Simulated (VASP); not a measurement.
A run of VASP 6.6.1 is set up as follows.

File INCAR:

```
SYSTEM = HfRh3
PREC = Accurate
ENCUT = 520
EDIFF = 1E-6
ISMEAR = 1
SIGMA = 0.1
LREAL = .False.
LASPH = .True.
NELM = 80
ALGO = Normal
ISIF = 2
LWAVE = .False.
LCHARG = .False.
IBRION = 2
NSW = 80
EDIFFG = -0.1
```

File KPOINTS:

```
Automatic mesh
0
Gamma
  4 4 4
  0 0 0
```

POSCAR

```
HfRh3
1.0
    3.9110000000      0.0000000000      0.0000000000
    0.0000000000      3.9110000000      0.0000000000
    0.0000000000      0.0000000000      3.9110000000
Hf Rh
1 3
Selective dynamics
Direct
    0.0000000000      0.0000000000      0.0000000000  T T T
    0.0127840000      0.4872160000      0.5127840000  T T T
    0.5000000000      0.0000000000      0.5000000000  F F F
    0.5000000000      0.5000000000      0.0000000000  T T T
```

Potentials or basis: VASP PAW LDA potentials, release 64 (Hf_pv, Rh_pv).

Command:

```console
$ cat potpaw_LDA.64/Hf_pv/POTCAR potpaw_LDA.64/Rh_pv/POTCAR > POTCAR
$ mpirun -np 1 vasp_std > vasp.out
```

(1) What does it give for the energy gained by relaxing?

(2) Estimate the band gap on the k mesh.

Answers

(1) 7.8 meV/atom.

(2) zero (an odd number of electrons rules out a gap without spin polarisation).

Caveat: the k points lie up to 0.40 Å⁻¹ apart, too coarse for converged energies and pressures of a metal; spin-orbit coupling is left out, which moves the levels of the heavy elements.

The LDA relaxation behind this (4 atoms in its input) needed 2.9 min (wall time) on one MPI rank of Intel Xeon Platinum 8259CL (Skylake/Cascade Lake). The host was shared with other jobs.
